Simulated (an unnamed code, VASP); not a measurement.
**One calculation of Re6PbS8, two programs**

```
S Pb Re
1.0
     4.59033    2.65023    3.80681
    -4.59033    2.65023    3.80681
     0.00000   -5.30046    3.80681
S Pb Re
8 1 6
Direct
  0.24300 0.24300 0.24300
  0.75700 0.75700 0.75700
  0.38270 0.12330 0.74350
  0.74350 0.38270 0.12330
  0.12330 0.74350 0.38270
  0.61730 0.87670 0.25650
  0.25650 0.61730 0.87670
  0.87670 0.25650 0.61730
  0.00000 0.00000 0.00000
  0.22800 0.41440 0.56270
  0.56270 0.22800 0.41440
  0.41440 0.56270 0.22800
  0.77200 0.58560 0.43730
  0.43730 0.77200 0.58560
  0.58560 0.43730 0.77200
```

Alike in both runs: task single point; functional PBEsol; k mesh 5 × 5 × 5; no spin polarisation.

```csv
,VASP,unnamed code
version,VASP 6.6.1,unnamed code
potentials or method,"VASP PAW PBE potentials, release 64 (S, Pb_d, Re)",PAW plane waves
plane-wave cutoff (eV),520,420
occupations,"methfessel-paxton of order 1, width 0.189 eV","cold, width 0.189 eV"
valence electrons in the cell,104,152
```

```csv
,VASP,unnamed code,unnamed code less VASP
pressure (GPa),-6.8,-7.3,-0.52
"traceless stress, the component that is largest in VASP (GPa)",-2.61,-2.63,-0.025
rms of the force components (eV/Å),0.298,0.310,+0.0124
```

VASP's potentials were made for PBE, not for PBEsol. Atom by atom the forces differ by 0.041 eV/Å (rms over components). VASP's potentials hold 104 valence electrons a cell and the unnamed code's 152, so a difference there can come from the potentials and not from the codes. The unnamed code's warnings: structure snapped to symmetry.

Neither program's run includes spin-orbit coupling.
